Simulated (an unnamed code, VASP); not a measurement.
## Two plane-wave programs on BP

```xyz
2
Lattice="0.0000 2.2690 2.2236 2.2690 0.0000 2.2236 2.2690 2.2690 0.0000" Properties=species:S:1:pos:R:3 pbc="T T T"
B     0.0000    0.0000    0.0000
P     1.1345    1.1345    1.1118
```

Change from the starting cell: z stretched by -2 %, ions relaxed.

Alike in both runs: task relaxation of the atoms; functional PBE; k mesh 16 × 16 × 16; occupations fermi-dirac, width 0.02 eV; no spin polarisation.

```csv
,VASP,unnamed code
version,VASP 6.6.1,unnamed code
potentials or method,"VASP PAW PBE potentials, release 64 (B, P)","plane-wave PAW, scalar-relativistic"
plane-wave cutoff (eV),520,420
valence electrons in the cell,8,8
```

|  | VASP | unnamed code | unnamed code less VASP |
| --- | --- | --- | --- |
| gap on the k mesh at the Fermi level, each at its own relaxed structure (eV) | 0.91 | 0.92 | +0.005 |

The unnamed code's warnings: stress scf threshold loose.

Noted on VASP's run: the relaxation stopped at its first step, so nothing moved.

Time and hardware:

- unnamed code: 6.1 s of wall time on 1 thread of an Intel Xeon 6975P-C (Granite Rapids), started by `dft run input.yaml --threads 1 --pin off --max-ram 3072MiB --backend cpu --events-out ev --progress --plain --runs-dir out`.

Each time is that of a single run on a shared host, so it is rough. The unnamed code's time covers its whole relaxation. The unnamed code was a development build. These times show the scale of the cost.
